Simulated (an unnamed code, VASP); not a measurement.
C in VASP and in the unnamed code

File INCAR:

```
PREC = Accurate
ENCUT = 520
EDIFF = 1E-6
ISMEAR = 0
SIGMA = 0.1
LREAL = False
LASPH = True
NELM = 120
ALGO = Normal
ISIF = 2
LWAVE = False
LCHARG = False
LDIPOL = True
IDIPOL = 3
DIPOL = 0.5 0.5 0.503
GGA = PE
IVDW = 12
NBANDS = 33
GGA_COMPAT = False
NELMDL = -8
```

Contents of KPOINTS:

```
Automatic mesh
0
Gamma
  12 12 1
```

File POSCAR:

```
C
1.0
    2.4649796655      0.0000000000      0.0000000000
   -1.2324898327      2.1347350101      0.0000000000
    0.0000000000      0.0000000000     32.4768654965
C
11
Direct
    0.0000000000      0.0000000000      0.2617247725
    0.6666666667      0.3333333334      0.2617247653
    0.0000000000      0.0000000000      0.3654668137
    0.3333333333      0.6666666667      0.3654668064
    0.0000000000      0.0000000000      0.4692088548
    0.6666666667      0.3333333334      0.4692088475
    0.0000000000      0.0000000000      0.5729508958
    0.3333333333      0.6666666667      0.5729508886
    0.0000000000      0.0000000000      0.6766929370
    0.6666666667      0.3333333334      0.6766929298
    0.0000000000      0.5000000000      0.8384623862
```

Input for the unnamed code:

```yaml
crystal:
  lattice:
    - [2.4649796655, 0.0, 0.0]
    - [-1.2324898327, 2.1347350101, 0.0]
    - [0.0, 0.0, 32.4768654965]
  atoms:
    - { symbol: C, position: [0.0, 0.0, 0.2617247725] }
    - { symbol: C, position: [0.6666666667, 0.3333333334, 0.2617247653] }
    - { symbol: C, position: [0.0, 0.0, 0.3654668137] }
    - { symbol: C, position: [0.3333333333, 0.6666666667, 0.3654668064] }
    - { symbol: C, position: [0.0, 0.0, 0.4692088548] }
    - { symbol: C, position: [0.6666666667, 0.3333333334, 0.4692088475] }
    - { symbol: C, position: [0.0, 0.0, 0.5729508958] }
    - { symbol: C, position: [0.3333333333, 0.6666666667, 0.5729508886] }
    - { symbol: C, position: [0.0, 0.0, 0.676692937] }
    - { symbol: C, position: [0.6666666667, 0.3333333334, 0.6766929298] }
    - { symbol: C, position: [0.0, 0.5, 0.8384623862] }
basis:
  ecutwfc: 420
kpoints:
  mp_grid: { grid: [12, 12, 1] }
hamiltonian:
  xc: pbe
  dispersion: d3bj
scf:
  occupations: { method: gaussian, width: 0.1 }
  lower_state_search: "off"
output:
  forces: true
  eigenvalues: true
  stress: true
efield:
  axis: 3
  dipole_correction: true
  ramp_width: 0.04
```

Alike in both runs: task single point; functional PBE; dispersion D3(BJ); k mesh 12 × 12 × 1; occupations gaussian, width 0.1 eV; no spin polarisation.

|  | VASP | unnamed code |
| --- | --- | --- |
| version | VASP 6.6.1 | unnamed code |
| potentials or method | VASP PAW PBE potentials, release 64 (C) | scalar-relativistic, plane waves, PAW |
| plane-wave cutoff (eV) | 520 | 420 |
| valence electrons in the cell | 44 | 44 |

|  | VASP | unnamed code | unnamed code less VASP |
| --- | --- | --- | --- |
| rms of the force components (eV/Å) | 0.006 | 0.006 | 0.0000 |

Atom by atom the forces differ by 0.001 eV/Å (rms over components).

Run times:

|  | VASP | unnamed code |
| --- | --- | --- |
| wall time | not given | 16 s |
| run on | 1 core | 2 threads |
| processor | virtual AMD Turin | Intel Xeon Platinum 8488C (Sapphire Rapids) |
| launch command | `mpirun -np 1 vasp_std > vasp.out` | `dft run input.yaml --threads 2 --pin off --max-ram 5120MiB --backend cpu --events-out ev --progress --plain --runs-dir out` |

Each time is that of a single run on a host shared with other jobs, which can slow it. A run may also have computed things that aren't shown. The unnamed code was a development build. These times show the scale of the cost.
